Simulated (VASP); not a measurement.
## AcC: single point with PBEsol

The system is AcC.

```
CELL_PARAMETERS angstrom
4.54822 0.00000 0.00000
0.00000 4.54822 0.00000
0.00000 0.00000 5.66255
ATOMIC_POSITIONS crystal
Ac 0.00000 0.50000 0.00000
Ac 0.50000 0.00000 0.50000
C 0.00000 0.00000 0.25000
C 0.00000 0.00000 0.75000
```

- Program: VASP 6.6.1
- Task: single point
- Functional: PBEsol
- Potentials or basis: VASP PAW PBE potentials, release 64 (Ac, C)
- Cutoff: 520 eV
- k mesh: 4 × 4 × 4
- Occupations: gaussian, width 0.05 eV
- Spin: no spin polarisation

```
Pressure               : -4.4 GPa
Band gap on the k mesh : zero (bands 15 and 16 overlap by 0.79 eV)
```

Stress tensor (GPa, compression positive):
```
-5.04  0.00  0.00
 0.00 -5.04  0.00
 0.00  0.00 -3.12
```

Levels at points of the mesh, in eV from the Fermi level:
```tsv
k point	band 11	band 12	band 13	band 14	band 15	band 16	band 17	band 18	band 19	band 20
(0.00, 0.00, 0.00)	-3.43	-1.92	-1.69	-1.69	0.11	0.11	0.62	2.02	3.23	3.54
(0.50, 0.00, 0.00)	-2.22	-2.07	-1.48	-0.59	-0.09	-0.09	1.74	1.88	2.30	2.31
(0.50, 0.50, 0.00)	-2.79	-2.79	-0.98	0.00	0.39	0.39	1.83	2.20	2.28	2.28
(0.00, 0.00, 0.50)	-1.81	-1.81	-1.07	-1.07	-0.40	-0.40	0.38	0.38	3.63	3.63
(0.50, 0.00, 0.50)	-2.24	-2.15	-1.11	-0.39	-0.06	0.14	0.68	1.47	2.48	3.42
(0.50, 0.50, 0.50)	-1.39	-1.39	-1.29	-1.29	0.10	0.10	0.93	0.93	3.14	3.14
```

It took 33 s on 1 thread of Intel(R) Xeon(R) 6975P-C (Granite Rapids), with other jobs on the host, peak memory 0.25 GiB.

Caveat: the cell stands under tension; the PAW data sets were made with another functional, which shifts forces and pressure a little; spin-orbit coupling is left out, which moves the levels of the heavy elements.
